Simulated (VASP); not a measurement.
# Cu (Cmcm) in VASP: single point with LDA

Aim: the single point of Cu with LDA.

Everything below comes from runs of VASP 6.6.1. Logs are shortened: lines on timing, memory, paths and dates and some standing lists are left out, and cuts for length are marked.

## 1. The cell of the first run

It takes space group Cmcm (No. 63, orthorhombic). The conventional cell has a = 2.393 Å, b = 7.809 Å, c = 2.431 Å, α = 90.00°, β = 90.00°, γ = 90.00°. Cu (site symmetry m2m) has 10 Cu at 2.39 to 2.49 Å within 3.2 Å.

## 2. Single point, LDA

INCAR reads:

```
SYSTEM = Cu
PREC = Accurate ; ENCUT = 820
EDIFF = 1E-6 ; ISMEAR = -1
SIGMA = 0.15 ; LREAL = .FALSE.
LASPH = .TRUE. ; NELM = 120
ALGO = Normal ; ISIF = 2
LWAVE = .FALSE. ; LCHARG = .FALSE.
NBANDS = 26 ; GGA_COMPAT = .FALSE.
```

KPOINTS reads:

```
Automatic mesh
0
G
  12 12 12
  0 0 0
```

POSCAR reads:

```
Cu
1.0
    1.1964054905     -3.9043914893      0.0000000000
    1.1964054905      3.9043914893      0.0000000000
    0.0000000000      0.0000000000      2.4306807638
Cu
2
Direct
    0.1338670000      0.8661330000      0.2500000000
    0.8661330000      0.1338670000      0.7500000000
```

Potentials or basis: VASP PAW LDA potentials, release 64 (Cu_sv_GW).

Started as:

```
$ cat potpaw_LDA.64/Cu_sv_GW/POTCAR > POTCAR
$ mpirun -np 1 vasp_std > vasp.out
```

OUTCAR:

```text
SYSTEM = Cu
   PREC = Accurate
   ENCUT = 820
   EDIFF = 1E-6
   ISMEAR = -1
   LREAL = .FALSE.
   LASPH = .TRUE.
   NELM = 120
   ISIF = 2

 ion  position               nearest neighbor table
   1  0.134  0.866  0.250-   2 2.42   2 2.42   2 2.49   2 2.49   2 2.49   2 2.49
   2  0.866  0.134  0.750-   1 2.42   1 2.42   1 2.49   1 2.49   1 2.49   1 2.49

  LATTYP: Found a base centered orthorhombic cell.
 ALAT       =     2.3928109810
 B/A-ratio  =     3.2634349477
 C/A-ratio  =     1.0158264832

  Lattice vectors:

 A1 = (   1.1964054905,  -3.9043914893,   0.0000000000)
 A2 = (   1.1964054905,   3.9043914893,   0.0000000000)
 A3 = (   0.0000000000,   0.0000000000,   2.4306807638)

Analysis of symmetry for initial positions (statically):
=====================================================================
 Subroutine PRICEL returns:
 Original cell was already a primitive cell.

 Routine SETGRP: Setting up the symmetry group for a
 base centered orthorhombic supercell.

 Subroutine GETGRP returns: Found  8 space group operations
 (whereof  4 operations were pure point group operations)
 out of a pool of  8 trial point group operations.

The static configuration has the point symmetry C_2h.
 The point group associated with its full space group is D_2h.

Analysis of symmetry for dynamics (positions and initial velocities):
=====================================================================
 Subroutine PRICEL returns:
 Original cell was already a primitive cell.

 Routine SETGRP: Setting up the symmetry group for a
 base centered orthorhombic supercell.

 Subroutine GETGRP returns: Found  8 space group operations
 (whereof  4 operations were pure point group operations)
 out of a pool of  8 trial point group operations.

The dynamic configuration has the point symmetry C_2h.
 The point group associated with its full space group is D_2h.

 Subroutine INISYM returns: Found  8 space group operations
 (whereof  4 operations are pure point group operations),
 and found     1 'primitive' translations

----------------------------------------------------------------------------------------

                                     Primitive cell

  volume of cell :      22.7086

  direct lattice vectors                    reciprocal lattice vectors
     1.196405490 -3.904391489  0.000000000     0.417918510 -0.128060929  0.000000000
     1.196405490  3.904391489  0.000000000     0.417918510  0.128060929  0.000000000
     0.000000000  0.000000000  2.430680764     0.000000000  0.000000000  0.411407378

  length of vectors
     4.083584087  4.083584087  2.430680764     0.437098939  0.437098939  0.411407378

  position of ions in fractional coordinates (direct lattice)
     0.133867000  0.866133000  0.250000000
     0.866133000  0.133867000  0.750000000

  ion indices of the primitive-cell ions
   primitive index   ion index
                 1           1
                 2           2

----------------------------------------------------------------------------------------

 KPOINTS: Automatic mesh

Automatic generation of k-mesh.
 Grid dimensions read from file:
 generate k-points for:   12   12   12

 Generating k-lattice:

  Cartesian coordinates                     Fractional coordinates (reciprocal lattice)
     0.034826543 -0.010671744  0.000000000     0.083333333  0.000000000  0.000000000
     0.034826543  0.010671744  0.000000000     0.000000000  0.083333333  0.000000000
     0.000000000  0.000000000  0.034283948     0.000000000  0.000000000  0.083333333

  Length of vectors
     0.036424912  0.036424912  0.034283948

  Shift w.r.t. Gamma in fractional coordinates (k-lattice)
     0.000000000  0.000000000  0.000000000

 Subroutine IBZKPT returns following result:
 ===========================================

 Found    301 irreducible k-points:

 Following reciprocal coordinates:
            Coordinates               Weight
  0.000000  0.000000  0.000000      1.000000
  0.083333  0.000000  0.000000      4.000000
  0.166667 -0.000000  0.000000      4.000000
  0.250000  0.000000  0.000000      4.000000
  0.333333 -0.000000  0.000000      4.000000
  0.416667 -0.000000  0.000000      4.000000
[... 16 lines left out ...]
  0.500000  0.166667  0.000000      4.000000
 -0.416667  0.166667  0.000000      4.000000
 [... further k-points ...]
   k-points           NKPTS =    301   k-points in BZ     NKDIM =    301   number of bands    NBANDS=     26
   number of dos      NEDOS =    301   number of ions     NIONS =      2
   total plane-waves  NPLWV =  38400
   dimension x,y,z NGX =    40 NGY =   40 NGZ =   24
   dimension x,y,z NGXF=    80 NGYF=   80 NGZF=   48
   ions per type =               2
   NGX,Y,Z   is equivalent  to a cutoff of  16.28, 16.28, 16.41 a.u.
   NGXF,Y,Z  is equivalent  to a cutoff of  32.57, 32.57, 32.83 a.u.
 SYSTEM =  Cu
   PREC   = accura    normal or accurate (medium, high low for compatibility)
   ISTART =      0    job   : 0-new  1-cont  2-samecut
   ICHARG =      2    charge: 1-file 2-atom 10-const
   ISPIN  =      1    spin polarized calculation?
   LNONCOLLINEAR =      F non collinear calculations
   LSORBIT =      F    spin-orbit coupling
   LASPH  =      T    aspherical Exc in radial PAW
   ENCUT  =  820.0 eV  60.27 Ry    7.76 a.u.   9.53  9.53  5.68*2*pi/ulx,y,z
   NELM   =    120;   NELMIN=  2; NELMDL= -5     # of ELM steps
   EDIFF  = 0.1E-05   stopping-criterion for ELM
   LREAL  =      F    real-space projection
   EDIFFG = 0.1E-04   stopping-criterion for IOM
   NSW    =      0    number of steps for IOM
   IBRION =     -1    ionic relax: 0-MD 1-quasi-New 2-CG
   NFREE  =      0    steps in history (QN), initial steepest desc. (CG)
   ISIF   =      2    stress and relaxation
   ISYM   =      2    0-nonsym 1-usesym 2-fastsym
   POTIM  = 0.5000    time-step for ionic-motion
   TEBEG  =    0.0;   TEEND  =   0.0 temperature during run
   PSTRESS=    0.0 pullay stress
   NELECT =      38.0000    total number of electrons
   NUPDOWN=      -1.0000    fix difference up-down
   EMIN   =  10.00;   EMAX   =-10.00  energy-range for DOS
   EFERMI =   0.00;   METHOD = LEGACY
   ISMEAR =    -1;   SIGMA  =   0.15  broadening in eV -4-tet -1-fermi 0-gaus
   EFERMI_NEDOS =   21; number of points for ismear=-14 and -15
   IALGO  =     38    algorithm
   IMIX   =      4    mixing-type and parameters
     AMIX     =   0.40;   BMIX     =  1.00
     AMIX_MAG =   1.60;   BMIX_MAG =  1.00
  volume/ion in A,a.u.               =      11.35        76.62
  Fermi-wavevector in a.u.,A,eV,Ry     =   1.943597  3.672865 51.396931  3.777568
  Thomas-Fermi vector in A             =   2.972740
   LORBIT       =      0    0 simple, 1 ext, 2 COOP (PROOUT), +10 PAW based schemes
   GGA     = CA    functional components
   LHFCALC =     F    Hartree Fock is set to
   AEXX    =    0.0000 exact exchange contribution
   IVDW    =     0    specifies the selected vdW correction
   LEPSILON=     F    determine dielectric tensor
   LRPA    =     F    only Hartree local field effects (RPA)
 non-spin polarized calculation
  energy-cutoff  :      820.00
  volume of cell :       22.71
 maximum number of plane-waves:      1239
 NGX is ok and might be reduce to    40

 number of electron      37.9999996 magnetization

 Free energy of the ion-electron system (eV)
  ---------------------------------------------------
  ext. energy  EPLUGINS =         0.00000000
  ---------------------------------------------------
  free energy    TOTEN  =        -9.41633849 eV

  energy without entropy =       -9.37372592  energy(sigma->0) =       -9.39503221

 E-fermi :   7.6852     XC(G=0): -14.0383

 val. band max:        7.6431869127   @ k =   0.2500   0.1667   0.3333
 cond. band min:       7.6859115236   @ k =  -0.0833   0.0833   0.5000
 fundamental gap:      0.0427246110
 Fermi energy:         7.6851933108

 k-point     1 :       0.0000    0.0000    0.0000
  band No.  band energies     occupation
      1    -103.9655      2.00000
      2    -103.9401      2.00000
      3     -62.0041      2.00000
      4     -61.8946      2.00000
      5     -61.8474      2.00000
      6     -61.8471      2.00000
[... 18 lines left out ...]
     25      27.9543      0.00000
     26      29.9739      0.00000

 k-point     2 :       0.0833    0.0000    0.0000
  band No.  band energies     occupation
      1    -103.9643      2.00000
      2    -103.9395      2.00000
      3     -62.0014      2.00000
      4     -61.8932      2.00000
      5     -61.8549      2.00000
      6     -61.8475      2.00000
[... 18 lines left out ...]
     25      28.5874      0.00000
     26      31.8190      0.00000

 k-point     3 :       0.1667   -0.0000    0.0000
  band No.  band energies     occupation
      1    -103.9609      2.00000
      2    -103.9383      2.00000
      3     -61.9949      2.00000
      4     -61.8896      2.00000
      5     -61.8769      2.00000
      6     -61.8518      2.00000
[... 18 lines left out ...]
     25      28.8950      0.00000
     26      32.6684      0.00000

 k-point     4 :       0.2500    0.0000    0.0000
  band No.  band energies     occupation
      1    -103.9562      2.00000
      2    -103.9368      2.00000
      3     -61.9862      2.00000
      4     -61.9071      2.00000
      5     -61.8842      2.00000
      6     -61.8808      2.00000
[... 18 lines left out ...]
     25      29.2354      0.00000
     26      32.2808      0.00000

 k-point     5 :       0.3333   -0.0000    0.0000
  band No.  band energies     occupation
      1    -103.9513      2.00000
      2    -103.9355      2.00000
      3     -61.9793      2.00000
      4     -61.9378      2.00000
      5     -61.9059      2.00000
      6     -61.8782      2.00000
[... 18 lines left out ...]
     25      29.0663      0.00000
     26      29.8580      0.00000

 k-point     6 :       0.4167   -0.0000    0.0000
  band No.  band energies     occupation
      1    -103.9473      2.00000
      2    -103.9349      2.00000
      3     -61.9790      2.00000
      4     -61.9604      2.00000
      5     -61.9179      2.00000
      6     -61.8730      2.00000
[... 427 lines left out ...]
 k-point    21 :       0.3333    0.1667    0.0000
  band No.  band energies     occupation
      1    -103.9457      2.00000
      2    -103.9348      2.00000
      3     -61.9852      2.00000
      4     -61.9609      2.00000
      5     -61.9240      2.00000
      6     -61.8709      2.00000
[... 18 lines left out ...]
     25      30.5625      0.00000
     26      30.6654      0.00000

 k-point    22 :       0.4167    0.1667    0.0000
  band No.  band energies     occupation
      1    -103.9455      2.00000
      2    -103.9368      2.00000
      3     -61.9774      2.00000
      4     -61.9557      2.00000
      5     -61.9166      2.00000
      6     -61.8704      2.00000
[... 18 lines left out ...]
     25      30.0590      0.00000
     26      30.4966      0.00000

 k-point    23 :       0.5000    0.1667    0.0000
  band No.  band energies     occupation
      1    -103.9482      2.00000
      2    -103.9386      2.00000
      3     -61.9663      2.00000
      4     -61.9403      2.00000
      5     -61.9026      2.00000
      6     -61.8723      2.00000
[... 18 lines left out ...]
     25      28.0853      0.00000
     26      30.0446      0.00000

 k-point    24 :      -0.4167    0.1667    0.0000
  band No.  band energies     occupation
      1    -103.9529      2.00000
      2    -103.9401      2.00000
      3     -61.9673      2.00000
      4     -61.9142      2.00000
      5     -61.8783      2.00000
      6     -61.8780      2.00000
[... 18 lines left out ...]
     25      28.9410      0.00000
     26      29.7701      0.00000

 [... further k-points ...]

------------------------ aborting loop because EDIFF is reached ----------------------------------------

  FORCE on cell =-STRESS in cart. coord.  units (eV):
  Direction    XX          YY          ZZ          XY          YZ          ZX
  --------------------------------------------------------------------------------------
  -------------------------------------------------------------------------------------
  Total       -0.0543136     -0.0736426     -0.0041179      0.0000000      0.0000000      0.0000000
  in kB       -3.8320367     -5.1957707     -0.2905360      0.0000000      0.0000000      0.0000000
  external PRESSURE =      -3.1061145 kB  Pullay stress =       0.0000000 kB

 VOLUME and BASIS-vectors are now :
 -----------------------------------------------------------------------------
  energy-cutoff  :      820.00
  volume of cell :       22.71
      direct lattice vectors                 reciprocal lattice vectors
     1.196405490 -3.904391489  0.000000000     0.417918510 -0.128060929  0.000000000
     1.196405490  3.904391489  0.000000000     0.417918510  0.128060929  0.000000000
     0.000000000  0.000000000  2.430680764     0.000000000  0.000000000  0.411407378

 POSITION                                       TOTAL-FORCE (eV/Angst)
 -----------------------------------------------------------------------------------
      1.19641      2.85905      0.60767         0.000000      0.023998      0.000000
      1.19641     -2.85905      1.82301         0.000000     -0.023998     -0.000000
 -----------------------------------------------------------------------------------
    total drift:                               -0.000000     -0.000000      0.000000

  FREE ENERGIE OF THE ION-ELECTRON SYSTEM (eV)
  ---------------------------------------------------
  free  energy   TOTEN  =        -9.4163384937 eV

  energy  without entropy=       -9.3737259239  energy(sigma->0) =       -9.39503221
```

It took 7.2 min on 1 thread of Intel Xeon Platinum 8375C at 2.90GHz (Ice Lake), shared host; peak memory 0.44 GiB.

Results:

| Quantity | Value |
| --- | --- |
| Free energy | -9.4163 eV |
| Pressure | -0.3 GPa |
| Largest force | 0.024 eV/Å |
| Band gap on the k mesh | zero (bands 19 and 20 overlap by 5.66 eV) |

Forces on the atoms (eV/Å):
```
Cu   0.000  0.024  0.000
Cu   0.000 -0.024  0.000
```

The gap in the log of VASP goes by the Fermi energy; the results here count the filled bands.